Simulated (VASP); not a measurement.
# TiN (Fm-3m) in VASP: a series of runs

TiN is run at these levels: r2SCAN, LDA; tasks: single point.

All numbers are computed with VASP 6.6.1; they aren't measurements. Logs are shortened: lines on timing, memory, paths and dates and some standing lists are left out, and cuts for length are marked.

### 1 The cell of the first run

It takes space group Fm-3m (No. 225, cubic). Conventional cell: a = 4.233 Å, b = 4.233 Å, c = 4.233 Å, α = 90.00°, β = 90.00°, γ = 90.00°. Ti (site symmetry m-3m) has 6 N at 2.12 Å within 2.8 Å. Within 2.8 Å of N (site symmetry m-3m) lie 6 Ti at 2.12 Å.

### 2 Single point, r2SCAN

POSCAR reads:

```
TiN
1.0
    0.0000000000      2.1162502804      2.1162502804
    2.1162502804      0.0000000000      2.1162502804
    2.1162502804      2.1162502804      0.0000000000
Ti N
1 1
Direct
    0.0000000000      0.0000000000      0.0000000000
    0.5000000000      0.5000000000      0.5000000000
```

INCAR.step1 reads:

```
ALGO = Normal
EDIFF = 1E-5
ENCUT = 660
GGA = PE
GGA_COMPAT = F
ISMEAR = 0
LASPH = T
LCHARG = F
LREAL = F
LWAVE = T
NBANDS = 16
NELM = 120
PREC = Accurate
SIGMA = 0.1
```

INCAR.step2 reads:

```
ALGO = Normal
EDIFF = 1E-6
ENCUT = 660
GGA_COMPAT = F
ISIF = 2
ISMEAR = 0
ISTART = 1
LASPH = T
LCHARG = T
LELF = T
LMIXTAU = T
LREAL = F
LVHAR = T
LWAVE = F
METAGGA = R2SCAN
NBANDS = 16
NELM = 120
PREC = Accurate
SIGMA = 0.1
```

KPOINTS reads:

```
k-points
0
Gamma
  16 16 16
```

Potentials or basis: VASP PAW PBE potentials, release 64 (Ti_sv, N).

Command:

```console
cat potpaw_PBE.64/Ti_sv/POTCAR potpaw_PBE.64/N/POTCAR > POTCAR
cp INCAR.step1 INCAR
mpirun -np 1 vasp_std > vasp.out
cp INCAR.step2 INCAR
mpirun -np 1 vasp_std > vasp.out
```

OUTCAR:

```text
EDIFF = 1E-6
   ENCUT = 660
   ISIF = 2
   ISMEAR = 0
   ISTART = 1
   LASPH = T
   LREAL = F
   METAGGA = R2SCAN
   NELM = 120
   PREC = Accurate

 ion  position               nearest neighbor table
   1  0.000  0.000  0.000-   2 2.12   2 2.12   2 2.12   2 2.12   2 2.12   2 2.12
   2  0.500  0.500  0.500-   1 2.12   1 2.12   1 2.12   1 2.12   1 2.12   1 2.12

  LATTYP: Found a face centered cubic cell.
 ALAT       =     4.2325005608

  Lattice vectors:

 A1 = (   0.0000000000,   2.1162502804,   2.1162502804)
 A2 = (   2.1162502804,   0.0000000000,   2.1162502804)
 A3 = (   2.1162502804,   2.1162502804,   0.0000000000)

Analysis of symmetry for initial positions (statically):
=====================================================================
 Subroutine PRICEL returns:
 Original cell was already a primitive cell.

 Routine SETGRP: Setting up the symmetry group for a
 face centered cubic supercell.

 Subroutine GETGRP returns: Found 48 space group operations
 (whereof 48 operations were pure point group operations)
 out of a pool of 48 trial point group operations.

The static configuration has the point symmetry O_h .

Analysis of symmetry for dynamics (positions and initial velocities):
=====================================================================
 Subroutine PRICEL returns:
 Original cell was already a primitive cell.

 Routine SETGRP: Setting up the symmetry group for a
 face centered cubic supercell.

 Subroutine GETGRP returns: Found 48 space group operations
 (whereof 48 operations were pure point group operations)
 out of a pool of 48 trial point group operations.

The dynamic configuration has the point symmetry O_h .

 Subroutine INISYM returns: Found 48 space group operations
 (whereof 48 operations are pure point group operations),
 and found     1 'primitive' translations

----------------------------------------------------------------------------------------

                                     Primitive cell

  volume of cell :      18.9553

  direct lattice vectors                    reciprocal lattice vectors
     0.000000000  2.116250280  2.116250280    -0.236266950  0.236266950  0.236266950
     2.116250280  0.000000000  2.116250280     0.236266950 -0.236266950  0.236266950
     2.116250280  2.116250280  0.000000000     0.236266950  0.236266950 -0.236266950

  length of vectors
     2.992829848  2.992829848  2.992829848     0.409226362  0.409226362  0.409226362

  position of ions in fractional coordinates (direct lattice)
     0.000000000  0.000000000  0.000000000
     0.500000000  0.500000000  0.500000000

  ion indices of the primitive-cell ions
   primitive index   ion index
                 1           1
                 2           2

----------------------------------------------------------------------------------------

 KPOINTS: k-points

Automatic generation of k-mesh.
 Grid dimensions read from file:
 generate k-points for:   16   16   16

 Generating k-lattice:

  Cartesian coordinates                     Fractional coordinates (reciprocal lattice)
    -0.014766684  0.014766684  0.014766684     0.062500000  0.000000000  0.000000000
     0.014766684 -0.014766684  0.014766684     0.000000000  0.062500000  0.000000000
     0.014766684  0.014766684 -0.014766684     0.000000000  0.000000000  0.062500000

  Length of vectors
     0.025576648  0.025576648  0.025576648

  Shift w.r.t. Gamma in fractional coordinates (k-lattice)
     0.000000000  0.000000000  0.000000000

 Subroutine IBZKPT returns following result:
 ===========================================

 Found    145 irreducible k-points:

 Following reciprocal coordinates:
            Coordinates               Weight
  0.000000  0.000000  0.000000      1.000000
  0.062500  0.000000  0.000000      8.000000
  0.125000  0.000000  0.000000      8.000000
  0.187500  0.000000  0.000000      8.000000
  0.250000  0.000000  0.000000      8.000000
  0.312500  0.000000  0.000000      8.000000
[... 16 lines left out ...]
 -0.125000  0.062500  0.000000     24.000000
 -0.062500  0.062500  0.000000     12.000000
 [... further k-points ...]
   k-points           NKPTS =    145   k-points in BZ     NKDIM =    145   number of bands    NBANDS=     16
   number of dos      NEDOS =    301   number of ions     NIONS =      2
   total plane-waves  NPLWV =  21952
   dimension x,y,z NGX =    28 NGY =   28 NGZ =   28
   dimension x,y,z NGXF=    56 NGYF=   56 NGZF=   56
   ions per type =               1   1
   NGX,Y,Z   is equivalent  to a cutoff of  15.55, 15.55, 15.55 a.u.
   NGXF,Y,Z  is equivalent  to a cutoff of  31.11, 31.11, 31.11 a.u.
 SYSTEM =  unknown system
   PREC   = accura    normal or accurate (medium, high low for compatibility)
   ISTART =      1    job   : 0-new  1-cont  2-samecut
   ICHARG =      0    charge: 1-file 2-atom 10-const
   ISPIN  =      1    spin polarized calculation?
   LNONCOLLINEAR =      F non collinear calculations
   LSORBIT =      F    spin-orbit coupling
   LASPH  =      T    aspherical Exc in radial PAW
   ENCUT  =  660.0 eV  48.51 Ry    6.96 a.u.   6.27  6.27  6.27*2*pi/ulx,y,z
   NELM   =    120;   NELMIN=  2; NELMDL=  0     # of ELM steps
   EDIFF  = 0.1E-05   stopping-criterion for ELM
   LREAL  =      F    real-space projection
   EDIFFG = 0.1E-04   stopping-criterion for IOM
   NSW    =      0    number of steps for IOM
   IBRION =     -1    ionic relax: 0-MD 1-quasi-New 2-CG
   NFREE  =      0    steps in history (QN), initial steepest desc. (CG)
   ISIF   =      2    stress and relaxation
   ISYM   =      2    0-nonsym 1-usesym 2-fastsym
   POTIM  = 0.5000    time-step for ionic-motion
   TEBEG  =    0.0;   TEEND  =   0.0 temperature during run
   PSTRESS=    0.0 pullay stress
   NELECT =      17.0000    total number of electrons
   NUPDOWN=      -1.0000    fix difference up-down
   EMIN   =  10.00;   EMAX   =-10.00  energy-range for DOS
   EFERMI =   0.00;   METHOD = LEGACY
   ISMEAR =     0;   SIGMA  =   0.10  broadening in eV -4-tet -1-fermi 0-gaus
   EFERMI_NEDOS =   21; number of points for ismear=-14 and -15
   IALGO  =     38    algorithm
   IMIX   =      4    mixing-type and parameters
     AMIX     =   0.40;   BMIX     =  1.00
     AMIX_MAG =   1.60;   BMIX_MAG =  1.00
  volume/ion in A,a.u.               =       9.48        63.96
  Fermi-wavevector in a.u.,A,eV,Ry     =   1.578753  2.983410 33.911979  2.492460
  Thomas-Fermi vector in A             =   2.679236
   LORBIT       =      0    0 simple, 1 ext, 2 COOP (PROOUT), +10 PAW based schemes
   METAGGA = R2SCAN    functional components
   LHFCALC =     F    Hartree Fock is set to
   AEXX    =    0.0000 exact exchange contribution
   IVDW    =     0    specifies the selected vdW correction
   LEPSILON=     F    determine dielectric tensor
   LRPA    =     F    only Hartree local field effects (RPA)
 non-spin polarized calculation
 Gauss-broadening in eV      SIGMA  =   0.10
  energy-cutoff  :      660.00
  volume of cell :       18.96
 maximum number of plane-waves:       748
 NGX is ok and might be reduce to    28

 number of electron      16.9999999 magnetization

 Free energy of the ion-electron system (eV)
  ---------------------------------------------------
  ext. energy  EPLUGINS =         0.00000000
  ---------------------------------------------------
  free energy    TOTEN  =       -26.01699893 eV

  energy without entropy =      -26.01198389  energy(sigma->0) =      -26.01449141

 E-fermi :  11.7471     XC(G=0): -13.9167

 val. band max:       11.7077202715   @ k =   0.1250   0.0000   0.0000
 cond. band min:      11.7525075135   @ k =  -0.3125   0.4375   0.1250
 fundamental gap:      0.0447872420
 Fermi energy:        11.7470542697

 k-point     1 :       0.0000    0.0000    0.0000
  band No.  band energies     occupation
      1     -48.6177      2.00000
      2     -23.5510      2.00000
      3     -23.5510      2.00000
      4     -23.5510      2.00000
      5      -6.5582      2.00000
      6       9.3496      2.00000
[... 8 lines left out ...]
     15      25.6379      0.00000
     16      32.1167      0.00000

 k-point     2 :       0.0625    0.0000    0.0000
  band No.  band energies     occupation
      1     -48.6139      2.00000
      2     -23.5781      2.00000
      3     -23.5531      2.00000
      4     -23.5531      2.00000
      5      -6.4807      2.00000
      6       8.9139      2.00000
[... 8 lines left out ...]
     15      25.6835      0.00000
     16      32.0171      0.00000

 k-point     3 :       0.1250    0.0000    0.0000
  band No.  band energies     occupation
      1     -48.6030      2.00000
      2     -23.6546      2.00000
      3     -23.5591      2.00000
      4     -23.5591      2.00000
      5      -6.2559      2.00000
      6       7.9775      2.00000
[... 8 lines left out ...]
     15      25.7077      0.00000
     16      31.6640      0.00000

 k-point     4 :       0.1875    0.0000    0.0000
  band No.  band energies     occupation
      1     -48.5866      2.00000
      2     -23.7674      2.00000
      3     -23.5681      2.00000
      4     -23.5681      2.00000
      5      -5.9064      2.00000
      6       6.8834      2.00000
[... 8 lines left out ...]
     15      25.5288      0.00000
     16      30.9608      0.00000
[... 324 lines left out ...]
 k-point    22 :      -0.1875    0.0625    0.0000
  band No.  band energies     occupation
      1     -48.5777      2.00000
      2     -23.8144      2.00000
      3     -23.5970      2.00000
      4     -23.5625      2.00000
      5      -5.7223      2.00000
      6       6.3562      2.00000
[... 8 lines left out ...]
     15      25.4375      0.00000
     16      29.8485      0.00000

 k-point    23 :      -0.1250    0.0625    0.0000
  band No.  band energies     occupation
      1     -48.5950      2.00000
      2     -23.6991      2.00000
      3     -23.5827      2.00000
      4     -23.5550      2.00000
      5      -6.0937      2.00000
      6       7.3601      2.00000
[... 8 lines left out ...]
     15      25.6886      0.00000
     16      30.6854      0.00000

 k-point    24 :      -0.0625    0.0625    0.0000
  band No.  band energies     occupation
      1     -48.6077      2.00000
      2     -23.6156      2.00000
      3     -23.5673      2.00000
      4     -23.5517      2.00000
      5      -6.3556      2.00000
      6       8.2745      2.00000
[... 8 lines left out ...]
     15      25.7300      0.00000
     16      31.4273      0.00000

 [... further k-points ...]

------------------------ aborting loop because EDIFF is reached ----------------------------------------

  FORCE on cell =-STRESS in cart. coord.  units (eV):
  Direction    XX          YY          ZZ          XY          YZ          ZX
  --------------------------------------------------------------------------------------
  -------------------------------------------------------------------------------------
  Total        0.1908499      0.1908499      0.1908499      0.0000000     -0.0000000      0.0000000
  in kB       16.1313780     16.1313780     16.1313780      0.0000000     -0.0000000      0.0000000
  external PRESSURE =      16.1313780 kB  Pullay stress =       0.0000000 kB

 VOLUME and BASIS-vectors are now :
 -----------------------------------------------------------------------------
  energy-cutoff  :      660.00
  volume of cell :       18.96
      direct lattice vectors                 reciprocal lattice vectors
     0.000000000  2.116250280  2.116250280    -0.236266950  0.236266950  0.236266950
     2.116250280  0.000000000  2.116250280     0.236266950 -0.236266950  0.236266950
     2.116250280  2.116250280  0.000000000     0.236266950  0.236266950 -0.236266950

 POSITION                                       TOTAL-FORCE (eV/Angst)
 -----------------------------------------------------------------------------------
      0.00000      0.00000      0.00000         0.000000      0.000000      0.000000
      2.11625      2.11625      2.11625         0.000000      0.000000     -0.000000
 -----------------------------------------------------------------------------------
    total drift:                                0.000000      0.000000      0.000000

  FREE ENERGIE OF THE ION-ELECTRON SYSTEM (eV)
  ---------------------------------------------------
  free  energy   TOTEN  =       -26.0169989281 eV

  energy  without entropy=      -26.0119838898  energy(sigma->0) =      -26.01449141
```

It took 4.7 min on 1 thread of Intel Xeon (Emerald Rapids), shared host; peak memory 0.21 GiB.

What came out:

* Free energy: -26.0170 eV
* Pressure: 1.6 GPa
* Band gap on the k mesh: zero (an odd number of electrons rules out a gap without spin polarisation)

Levels at points of the mesh, in eV from the Fermi level:
```
           k point  band 4  band 5  band 6  band 7  band 8  band 9  band 10  band 11  band 12  band 13
(0.00, 0.00, 0.00)  -35.30  -18.31   -2.40   -2.40   -2.40   -0.63    -0.63    -0.63     0.58     0.58
(0.50, 0.00, 0.00)  -35.35  -15.84   -8.55   -5.95   -5.95    1.74     1.74     2.45     5.97     5.97
(0.50, 0.50, 0.00)  -35.51  -16.94   -6.29   -3.63   -3.63   -3.13     1.67     2.45     2.45     3.73
```

Caveat: the PAW data sets were made with another functional, which shifts forces and pressure a little; an odd number of electrons without spin polarisation forces a metal; a magnetic or distorted state may lie lower.

### 3 Single point, LDA

This run uses another cell than the first one, of 9.07 Å³/atom.

INCAR reads:

```
PREC = Accurate ; ENCUT = 600
EDIFF = 1E-6 ; ISMEAR = 0
SIGMA = 0.1 ; LREAL = False
LASPH = True ; NELM = 120
ALGO = Normal ; ISIF = 2
LWAVE = False ; LCHARG = True
GGA = CA ; LELF = True
LVHAR = True ; NBANDS = 16
GGA_COMPAT = False
```

KPOINTS reads:

```
Automatic mesh
0
Gamma
  16 16 16
```

POSCAR reads:

```
TiN
1.0
    0.0000000000      2.0857384665      2.0857384665
    2.0857384665      0.0000000000      2.0857384665
    2.0857384665      2.0857384665      0.0000000000
Ti N
1 1
Direct
    0.0000000000      0.0000000000      0.0000000000
    0.5000000000      0.5000000000      0.5000000000
```

Potentials or basis: VASP PAW LDA potentials, release 64 (Ti_sv, N).

Command:

```console
cat potpaw_LDA.64/Ti_sv/POTCAR potpaw_LDA.64/N/POTCAR > POTCAR
mpirun -np 1 vasp_std > vasp.out
```

OUTCAR:

```text
PREC = Accurate
   ENCUT = 600
   EDIFF = 1E-6
   ISMEAR = 0
   LREAL = False
   LASPH = True
   NELM = 120
   ISIF = 2
   GGA = CA

 ion  position               nearest neighbor table
   1  0.000  0.000  0.000-   2 2.09   2 2.09   2 2.09   2 2.09   2 2.09   2 2.09
   2  0.500  0.500  0.500-   1 2.09   1 2.09   1 2.09   1 2.09   1 2.09   1 2.09

  LATTYP: Found a face centered cubic cell.
 ALAT       =     4.1714769330

  Lattice vectors:

 A1 = (   0.0000000000,   2.0857384665,   2.0857384665)
 A2 = (   2.0857384665,   0.0000000000,   2.0857384665)
 A3 = (   2.0857384665,   2.0857384665,   0.0000000000)

Analysis of symmetry for initial positions (statically):
=====================================================================
 Subroutine PRICEL returns:
 Original cell was already a primitive cell.

 Routine SETGRP: Setting up the symmetry group for a
 face centered cubic supercell.

 Subroutine GETGRP returns: Found 48 space group operations
 (whereof 48 operations were pure point group operations)
 out of a pool of 48 trial point group operations.

The static configuration has the point symmetry O_h .

Analysis of symmetry for dynamics (positions and initial velocities):
[... 161 lines left out ...]
 val. band max:       11.8657984944   @ k =  -0.1875   0.0625   0.0000
 cond. band min:      11.8709167730   @ k =   0.4375   0.1875   0.0625
 fundamental gap:      0.0051182786
 Fermi energy:        11.8681476001

 k-point     1 :       0.0000    0.0000    0.0000
  band No.  band energies     occupation
      1     -45.2048      2.00000
      2     -21.5201      2.00000
      3     -21.5201      2.00000
      4     -21.5201      2.00000
      5      -5.2644      2.00000
      6       9.8088      2.00000
[... 433 lines left out ...]
      3     -21.5397      2.00000
      4     -21.5210      2.00000
      5      -5.0426      2.00000
      6       8.6839      2.00000
[... 8 lines left out ...]
     15      25.4016      0.00000
     16      31.5956      0.00000

 [... further k-points ...]

------------------------ aborting loop because EDIFF is reached ----------------------------------------

  FORCE on cell =-STRESS in cart. coord.  units (eV):
  Direction    XX          YY          ZZ          XY          YZ          ZX
  --------------------------------------------------------------------------------------
  -------------------------------------------------------------------------------------
  Total        0.1175641      0.1175641      0.1175641      0.0000000      0.0000000      0.0000000
  in kB       10.3794807     10.3794807     10.3794807      0.0000000      0.0000000      0.0000000
  external PRESSURE =      10.3794807 kB  Pullay stress =       0.0000000 kB

 VOLUME and BASIS-vectors are now :
 -----------------------------------------------------------------------------
  energy-cutoff  :      600.00
  volume of cell :       18.15
      direct lattice vectors                 reciprocal lattice vectors
     0.000000000  2.085738467  2.085738467    -0.239723248  0.239723248  0.239723248
     2.085738467  0.000000000  2.085738467     0.239723248 -0.239723248  0.239723248
     2.085738467  2.085738467  0.000000000     0.239723248  0.239723248 -0.239723248

 POSITION                                       TOTAL-FORCE (eV/Angst)
 -----------------------------------------------------------------------------------
      0.00000      0.00000      0.00000         0.000000     -0.000000      0.000000
      2.08574      2.08574      2.08574        -0.000000      0.000000     -0.000000
 -----------------------------------------------------------------------------------
    total drift:                                0.000000     -0.000000     -0.000000

  FREE ENERGIE OF THE ION-ELECTRON SYSTEM (eV)
  ---------------------------------------------------
  free  energy   TOTEN  =       -21.6741645960 eV

  energy  without entropy=      -21.6691948802  energy(sigma->0) =      -21.67167974
```

Run time: 30 s. Hardware: 1 thread of Intel Xeon 8481C, shared host; peak memory 0.17 GiB.

Results:

```
Free energy            : -21.6742 eV
Pressure               : 1.0 GPa
Band gap on the k mesh : zero (an odd number of electrons rules out a gap without spin polarisation)
```

Levels at points of the mesh, in eV from the Fermi level:
| k point | band 5 | band 6 | band 7 | band 8 | band 9 | band 10 | band 11 | band 12 | band 13 | band 14 |
| --- | --- | --- | --- | --- | --- | --- | --- | --- | --- | --- |
| (0.00, 0.00, 0.00) | -17.13 | -2.06 | -2.06 | -2.06 | -0.69 | -0.69 | -0.69 | 0.60 | 0.60 | 6.15 |
| (0.50, 0.00, 0.00) | -14.38 | -8.37 | -5.74 | -5.74 | 1.82 | 1.82 | 2.56 | 6.16 | 6.16 | 6.37 |
| (0.50, 0.50, 0.00) | -15.69 | -5.87 | -3.32 | -3.25 | -3.25 | 1.76 | 2.59 | 2.59 | 4.06 | 11.28 |

Caveat: an odd number of electrons without spin polarisation forces a metal; a magnetic or distorted state may lie lower.

The gap in the log of VASP goes by the Fermi energy; the results here count the filled bands.